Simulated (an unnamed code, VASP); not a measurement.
**VN2 in VASP and in the unnamed code**

```
V N
1.0
    -2.15075    2.15075    2.49135
     2.15075   -2.15075    2.49135
     2.15075    2.15075   -2.49135
V N
2 4
Direct
  0.25000 0.25000 0.00000
  0.75000 0.75000 0.00000
  0.11510 0.61510 0.73020
  0.61510 0.88490 0.50000
  0.88490 0.38490 0.26980
  0.38490 0.11510 0.50000
```

Alike in both runs: task single point; functional PBEsol; k mesh 14 × 14 × 14; occupations gaussian, width 0.1 eV; no spin polarisation.

|  | VASP | unnamed code |
| --- | --- | --- |
| version | VASP 6.6.1 | unnamed code |
| potentials or method | VASP PAW PBE potentials, release 64 (V_sv, N) | scalar-relativistic, plane waves, PAW |
| plane-wave cutoff (eV) | 520 | 420 |
| valence electrons in the cell | 46 | 46 |

|  | VASP | unnamed code | unnamed code less VASP |
| --- | --- | --- | --- |
| gap on the k mesh at the Fermi level (eV) | none | none | - |
| pressure (GPa) | -10.9 | -11.6 | -0.71 |
| traceless stress, the component that is largest in VASP (GPa) | -0.59 | -0.31 | +0.275 |
| rms of the force components (eV/Å) | 0.179 | 0.216 | +0.0377 |

VASP's potentials were made for PBE, not for PBEsol. Atom by atom the forces differ by 0.038 eV/Å (rms over components). A gap of «none» marks a metal or a gap that the smearing closes. With one functional, cell and mesh, what is left measures potentials, basis and numerics.

Time and hardware:

- unnamed code: 28 s of wall time on 1 thread of an Intel Xeon Platinum 8259CL (Skylake/Cascade Lake), started by `dft run input.yaml --threads 1 --pin off --max-ram 2560MiB --backend cpu --events-out ev --progress --plain --runs-dir out`.

Each time is that of a single run on a shared host, so it is rough. A time includes anything else that the run computed. The unnamed code was a development build.
